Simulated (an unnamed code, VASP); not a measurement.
K3Ag2: VASP beside the unnamed code

```
K Ag
1.0
     6.66815    0.00000    0.00000
     0.00000    6.66815    0.00000
     0.00000    0.00000    6.66815
K Ag
3 2
Direct
  0.00000 0.50000 0.50000
  0.50000 0.00000 0.50000
  0.50000 0.50000 0.00000
  0.00000 0.00000 0.00000
  0.50000 0.50000 0.50000
```

Alike in both runs: task relaxation of cell and atoms; functional PBE; k mesh 4 × 4 × 4; occupations gaussian, width 0.1 eV; no spin polarisation.

|  | VASP | unnamed code |
| --- | --- | --- |
| version | VASP 6.6.1 | unnamed code |
| potentials or method | VASP PAW PBE potentials, release 64 (K_sv, Ag_sv_GW) | scalar-relativistic, plane waves, PAW |
| plane-wave cutoff (eV) | 630 | 420 |
| valence electrons in the cell | 65 | 65 |

|  | VASP | unnamed code | unnamed code less VASP |
| --- | --- | --- | --- |
| gap on the k mesh at the Fermi level, each at its own relaxed structure (eV) | none | none | - |
| relaxed volume (Å³/atom) | 54.04 | 51.85 | -2.187 |
| relaxed length of the cell vector where the two differ most in proportion (Å) | 6.465 | 6.377 | -0.0884 |

A gap of «none» marks a metal or a gap that the smearing closes.

Run times:

|  | VASP | unnamed code |
| --- | --- | --- |
| wall time | not given | 32 s |
| run on | 1 core | 1 thread |
| processor | Intel Xeon Platinum 8259CL (Skylake/Cascade Lake) | Arm Neoverse V1 |
| launch command | `mpirun -np 1 vasp_std > vasp.out` | `dft run input.yaml --threads 1 --pin off --max-ram 2048MiB --backend cpu --events-out ev --progress --plain --runs-dir out` |

Each run was timed once on a host shared with other jobs, which can slow it. The unnamed code's time covers its whole relaxation, of 4 steps. The unnamed code was a development build. These times show the scale of the cost.
